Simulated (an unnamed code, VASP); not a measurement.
MgSi6C6 in VASP and in the unnamed code

```
Mg Si C
1.0
     5.21221    0.02854    0.01034
     2.34875    5.58871    0.00015
     0.22030    0.90605    7.12058
Mg Si C
1 6 6
Direct
  0.70265 0.27665 0.79191
  0.91136 0.69587 0.58638
  0.92793 0.62317 0.91662
  0.04831 0.31421 0.49647
  0.59781 0.93816 0.05460
  0.28475 0.71224 0.74554
  0.90760 0.20597 0.22928
  0.02351 0.29086 0.99746
  0.63097 0.97103 0.46062
  0.27401 0.11509 0.91852
  0.40731 0.10273 0.55997
  0.26060 0.04384 0.72656
  0.68988 0.04349 0.26607
```

Alike in both runs: functional PBE; k mesh 4 × 4 × 4; occupations gaussian, width 0.1 eV; no spin polarisation.

The unnamed code relaxed the structure, and its values are those at the end. VASP's run is a single point on that final structure, the one shown.

|  | VASP | unnamed code |
| --- | --- | --- |
| version | VASP 6.6.1 | unnamed code |
| potentials or method | VASP PAW PBE potentials, release 64 (Mg, Si, C) | scalar-relativistic, plane waves, PAW |
| plane-wave cutoff (eV) | 520 | 420 |
| valence electrons in the cell | 50 | 58 |

```tsv
	VASP	unnamed code	unnamed code less VASP
gap on the k mesh at the Fermi level (eV)	none	none	-
pressure (GPa)	0.0	0.0	+0.02
rms of the force components (eV/Å)	0.015	0.013	-0.0020
```

A gap of «none» marks a metal or a gap that the smearing closes. VASP's potentials hold 50 valence electrons a cell and the unnamed code's 58, so a difference there can come from the potentials and not from the codes.

Run times:

|  | VASP | unnamed code |
| --- | --- | --- |
| wall time | not given | 175 s |
| run on | 1 core | 1 thread |
| processor | Intel Xeon 6975P-C (Granite Rapids) | Arm Neoverse V2 |
| launch command | `mpirun -np 1 vasp_std > vasp.out` | `dft run input.yaml --threads 1 --pin off --max-ram 2560MiB --backend cpu --events-out ev --progress --plain --runs-dir out` |

Each time is that of a single run on a host shared with other jobs, which can slow it. The unnamed code's time covers its whole relaxation, of 7 steps. The unnamed code was a development build. These times show the scale of the cost.
